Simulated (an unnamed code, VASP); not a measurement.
Ga2O3: VASP beside the unnamed code

```
Ga O
1.0
     2.52872    1.45996    4.54104
    -2.52872    1.45996    4.54104
     0.00000   -2.91992    4.54104
Ga O
4 6
Direct
  0.45511 0.32928 0.28322
  0.14413 0.14413 0.14413
  0.64413 0.64413 0.64413
  0.85587 0.85587 0.85587
  0.55317 0.94683 0.25000
  0.25000 0.55317 0.94683
  0.94683 0.25000 0.55317
  0.44683 0.05317 0.75000
  0.75000 0.44683 0.05317
  0.05317 0.75000 0.44683
```

Alike in both runs: task single point; functional PBE; k mesh 6 × 6 × 6; occupations gaussian, width 0.05 eV; no spin polarisation.

```csv
,VASP,unnamed code
version,VASP 6.6.1,unnamed code
potentials or method,"VASP PAW PBE potentials, release 64 (Ga_d, O)","scalar-relativistic, plane waves, PAW"
plane-wave cutoff (eV),520,420
valence electrons in the cell,88,88
```

The unnamed code gave:

| Property | Result |
| --- | --- |
| gap on the k mesh at the Fermi level (eV) | 2.07 |
| least direct gap on the mesh (eV) | 2.09 |
| pressure (GPa) | 8.3 |
| traceless stress, the component that is largest in VASP (GPa) | 10.66 |
| rms of the force components (eV/Å) | 2.632 |

Q: What did VASP give for the same quantities?

A: gap on the k mesh at the Fermi level (eV): 2.06; least direct gap on the mesh (eV): 2.08; pressure (GPa): 9.0; traceless stress, the component that is largest in VASP (GPa): 10.44; rms of the force components (eV/Å): 2.591.

Atom by atom the forces differ by 0.047 eV/Å (rms over components). The functional is the same, so the differences come from potentials, cutoffs and numerics.

Run times:

- unnamed code: 53 s of wall time on 2 threads of an Intel Xeon at 2.5 GHz (Skylake/Cascade Lake), started by `dft run input.yaml --threads 2 --pin off --max-ram 5120MiB --backend cpu --events-out ev --progress --plain --runs-dir out`.

Each time is that of a single run on a shared host, so it is rough. A time includes anything else that the run computed. The unnamed code was a development build.
